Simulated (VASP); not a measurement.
# Cd2S (Fm-3m) in VASP: relaxation of cell and atoms with PBE

Aim: the relaxation of cell and atoms of Cd2S with PBE.

Program: VASP 6.6.1. These are calculated values, not measurements. Logs are shortened: lines on timing, memory, paths and dates and some standing lists are left out, and cuts for length are marked.

**1. The cell of the first run**

The structure is cubic, space group Fm-3m (No. 225). Conventional cell: a = 6.433 Å, b = 6.433 Å, c = 6.433 Å, α = 90.00°, β = 90.00°, γ = 90.00°. Within 3.7 Å of Cd (site symmetry -43m) lie 4 S at 2.79 Å and 6 Cd at 3.22 Å. Within 3.7 Å of S (site symmetry m-3m) lie 8 Cd at 2.79 Å.

The cell was generated, and may not be a known phase.

**2. Relaxation of cell and atoms, PBE**

INCAR

```
  ALGO = Normal
  EDIFF = 1E-7
  EDIFFG = -0.08
  ENCUT = 500
  GGA = PE
  GGA_COMPAT = F
  IBRION = 2
  ISIF = 3
  ISMEAR = 0
  LASPH = T
  LCHARG = F
  LREAL = F
  LWAVE = F
  NELM = 120
  NELMIN = 4
  NSW = 36
  PREC = Accurate
  SIGMA = 0.2
```

KPOINTS

```
k-points
0
Gamma
  5 5 5
```

POSCAR

```
Cd2S
1.0
    0.0000000000      3.2167044800      3.2167044800
    3.2167044800      0.0000000000      3.2167044800
    3.2167044800      3.2167044800      0.0000000000
Cd S
2 1
Direct
    0.2500000000      0.2500000000      0.2500000000
    0.7500000000      0.7500000000      0.7500000000
    0.0000000000      0.0000000000      0.0000000000
```

Potentials or basis: VASP PAW PBE potentials, release 64 (Cd, S).

Started as:

```
$ cat potpaw_PBE.64/Cd/POTCAR potpaw_PBE.64/S/POTCAR > POTCAR
$ mpirun -np 1 vasp_std > vasp.out
```

OUTCAR:

```text
EDIFF = 1E-7
   EDIFFG = -0.08
   ENCUT = 500
   GGA = PE
   IBRION = 2
   ISIF = 3
   ISMEAR = 0
   LASPH = T
   LREAL = F
   NELM = 120
   NELMIN = 4
   NSW = 36
   PREC = Accurate

 ion  position               nearest neighbor table
   1  0.250  0.250  0.250-   3 2.79   3 2.79   3 2.79   3 2.79   2 3.22   2 3.22   2 3.22   2 3.22
                             2 3.22   2 3.22
   2  0.750  0.750  0.750-   3 2.79   3 2.79   3 2.79   3 2.79   1 3.22   1 3.22   1 3.22   1 3.22
                             1 3.22   1 3.22
   3  0.000  0.000  0.000-   2 2.79   2 2.79   2 2.79   1 2.79   2 2.79   1 2.79   1 2.79   1 2.79

  LATTYP: Found a face centered cubic cell.
 ALAT       =     6.4334089600

  Lattice vectors:

 A1 = (   0.0000000000,   3.2167044800,   3.2167044800)
 A2 = (   3.2167044800,   0.0000000000,   3.2167044800)
 A3 = (   3.2167044800,   3.2167044800,   0.0000000000)

Analysis of symmetry for initial positions (statically):
=====================================================================
 Subroutine PRICEL returns:
 Original cell was already a primitive cell.

 Routine SETGRP: Setting up the symmetry group for a
 face centered cubic supercell.

 Subroutine GETGRP returns: Found 48 space group operations
 (whereof 48 operations were pure point group operations)
 out of a pool of 48 trial point group operations.

The static configuration has the point symmetry O_h .

Analysis of symmetry for dynamics (positions and initial velocities):
=====================================================================
 Subroutine PRICEL returns:
 Original cell was already a primitive cell.

 Routine SETGRP: Setting up the symmetry group for a
 face centered cubic supercell.

 Subroutine GETGRP returns: Found 48 space group operations
 (whereof 48 operations were pure point group operations)
 out of a pool of 48 trial point group operations.

The dynamic configuration has the point symmetry O_h .

 Subroutine INISYM returns: Found 48 space group operations
 (whereof 48 operations are pure point group operations),
 and found     1 'primitive' translations

----------------------------------------------------------------------------------------

[... 364 lines left out ...]
  Total        2.9041755      2.9041755      2.9041755     -0.0000000      0.0000000     -0.0000000
  in kB       69.8988374     69.8988374     69.8988374     -0.0000000      0.0000000     -0.0000000
  external PRESSURE =      69.8988374 kB  Pullay stress =       0.0000000 kB

 VOLUME and BASIS-vectors are now :
 -----------------------------------------------------------------------------
  energy-cutoff  :      500.00
  volume of cell :       66.57
      direct lattice vectors                 reciprocal lattice vectors
     0.000000000  3.216704480  3.216704480    -0.155438587  0.155438587  0.155438587
     3.216704480  0.000000000  3.216704480     0.155438587 -0.155438587  0.155438587
     3.216704480  3.216704480  0.000000000     0.155438587  0.155438587 -0.155438587

 POSITION                                       TOTAL-FORCE (eV/Angst)
 -----------------------------------------------------------------------------------
      1.60835      1.60835      1.60835         0.000000      0.000000      0.000000
      4.82506      4.82506      4.82506        -0.000000     -0.000000     -0.000000
      0.00000      0.00000      0.00000         0.000000     -0.000000     -0.000000
 -----------------------------------------------------------------------------------
    total drift:                                0.000000      0.000000      0.000000

  FREE ENERGIE OF THE ION-ELECTRON SYSTEM (eV)
  ---------------------------------------------------
  free  energy   TOTEN  =        -5.3209615564 eV

  energy  without entropy=       -5.2812803321  energy(sigma->0) =       -5.30112094

--------------------------------------- Ionic step        2  -------------------------------------------

 number of electron      29.9999987 magnetization

 Free energy of the ion-electron system (eV)
  ---------------------------------------------------
  ext. energy  EPLUGINS =         0.00000000
  ---------------------------------------------------
  free energy    TOTEN  =        -5.49164415 eV

  energy without entropy =       -5.44586082  energy(sigma->0) =       -5.46875249

 E-fermi :   2.8996     XC(G=0):  -9.5619

 val. band max:        2.7271299319   @ k =   0.2000   0.2000   0.0000
 cond. band min:       3.0018178929   @ k =  -0.4000   0.4000   0.2000
 fundamental gap:      0.2746879610
 Fermi energy:         2.8996471697

 k-point     1 :       0.0000    0.0000    0.0000
  band No.  band energies     occupation
      1     -10.9835      2.00000
      2      -6.5668      2.00000
      3      -6.5668      2.00000
      4      -6.5668      2.00000
      5      -6.5581      2.00000
      6      -6.5581      2.00000
[... 197 lines left out ...]
      6      -6.1769      2.00000
[... 11 lines left out ...]
     18       5.6547      0.00000
     19       7.4817      0.00000

------------------------ aborting loop because EDIFF is reached ----------------------------------------

  FORCE on cell =-STRESS in cart. coord.  units (eV):
  Direction    XX          YY          ZZ          XY          YZ          ZX
  --------------------------------------------------------------------------------------
  -------------------------------------------------------------------------------------
  Total       -0.2312890     -0.2312890     -0.2312890     -0.0000000     -0.0000000      0.0000000
  in kB       -4.8543743     -4.8543743     -4.8543743     -0.0000000     -0.0000000      0.0000000
  external PRESSURE =      -4.8543743 kB  Pullay stress =       0.0000000 kB

 VOLUME and BASIS-vectors are now :
 -----------------------------------------------------------------------------
  energy-cutoff  :      500.00
  volume of cell :       76.34
      direct lattice vectors                 reciprocal lattice vectors
     0.000000000  3.366930084  3.366930084    -0.148503232  0.148503232  0.148503232
     3.366930084 -0.000000000  3.366930084     0.148503232 -0.148503232  0.148503232
     3.366930084  3.366930084 -0.000000000     0.148503232  0.148503232 -0.148503232

 POSITION                                       TOTAL-FORCE (eV/Angst)
 -----------------------------------------------------------------------------------
      1.68347      1.68347      1.68347         0.000000      0.000000      0.000000
      5.05040      5.05040      5.05040        -0.000000     -0.000000     -0.000000
      0.00000      3.36693      3.36693         0.000000     -0.000000     -0.000000
 -----------------------------------------------------------------------------------
    total drift:                                0.000000      0.000000      0.000000

  FREE ENERGIE OF THE ION-ELECTRON SYSTEM (eV)
  ---------------------------------------------------
  free  energy   TOTEN  =        -5.4916441494 eV

  energy  without entropy=       -5.4458608213  energy(sigma->0) =       -5.46875249

 reached required accuracy - stopping structural energy minimisation
```

OSZICAR:

```text
N       E                     dE             d eps       ncg     rms          rms(c)
DAV:   1     0.199802464029E+03    0.19980E+03   -0.14964E+04   380   0.144E+03
DAV:   2     0.320370254337E+01   -0.19660E+03   -0.18983E+03   401   0.363E+02
DAV:   3    -0.571148767131E+01   -0.89152E+01   -0.87838E+01   440   0.758E+01
[... 18 lines left out ...]
DAV:   6    -0.549152158162E+01   -0.28072E-03   -0.45664E-04   398   0.164E-01    0.101E-01
DAV:   7    -0.549163967725E+01   -0.11810E-03   -0.16626E-04   383   0.963E-02    0.305E-02
DAV:   8    -0.549163998747E+01   -0.31022E-06   -0.25021E-05   401   0.558E-02    0.541E-03
DAV:   9    -0.549164407292E+01   -0.40855E-05   -0.54153E-06   380   0.159E-02    0.676E-03
DAV:  10    -0.549164414935E+01   -0.76429E-07   -0.55375E-07   392   0.725E-03
   2 F= -.54916441E+01 E0= -.54687525E+01  d E =-.170683E+00
```

CONTCAR:

```text
Cd2S
   1.00000000000000
     0.0000000000000000    3.3669300841517620    3.3669300841517620
     3.3669300841517620   -0.0000000000000000    3.3669300841517620
     3.3669300841517620    3.3669300841517620   -0.0000000000000000
  Cd              S
     2     1
Direct
     0.2500000000000000    0.2500000000000000    0.2500000000000000
     0.7500000000000000    0.7500000000000000    0.7500000000000000
     1.0000000000000000    0.0000000000000000    0.0000000000000000

  0.00000000E+00  0.00000000E+00  0.00000000E+00
  0.00000000E+00  0.00000000E+00  0.00000000E+00
  0.00000000E+00  0.00000000E+00  0.00000000E+00
```

Wall time 27 s (1 thread of Intel Xeon 8481C, shared host); peak memory 0.21 GiB.

Results:

```
Free energy                           : -5.4916 eV
Relaxed volume                        : 25.45 Å³/atom
Relaxed cell                          : a = 4.762 Å, b = 4.762 Å, c = 4.762 Å, α = 60.00°, β = 60.00°, γ = 60.00°
Space group after relaxing (to 0.1 Å) : Fm-3m (No. 225)
Energy gained by relaxing             : 56.9 meV/atom
Ionic steps                           : 2
Pressure after relaxing               : -0.5 GPa
Band gap on the k mesh                : zero (bands 15 and 16 overlap by 0.57 eV)
```

The path:
```
step  energy change (eV)  largest force (eV/Å)  pressure (GPa)  volume (Å³)
   1              0.0000                0.0000            6.99        66.57
   2             -0.1707                0.0000           -0.49        76.34
```

Final structure:
```
Cd S
1.0
     0.00000    3.36693    3.36693
     3.36693    0.00000    3.36693
     3.36693    3.36693    0.00000
Cd S
2 1
Cartesian
  1.6835 1.6835 1.6835
  5.0504 5.0504 5.0504
  0.0000 3.3669 3.3669
```

Levels at points of the mesh, in eV from the Fermi level:
```tsv
k point	band 11	band 12	band 13	band 14	band 15	band 16	band 17	band 18	band 19
(0.00, 0.00, 0.00)	-8.63	-4.10	-2.93	-2.93	-2.93	1.69	1.69	1.69	2.43
```

Caveat: semilocal functionals underestimate gaps, and a narrow one can read as zero.

The gap in the log of VASP goes by the Fermi energy; the results here count the filled bands.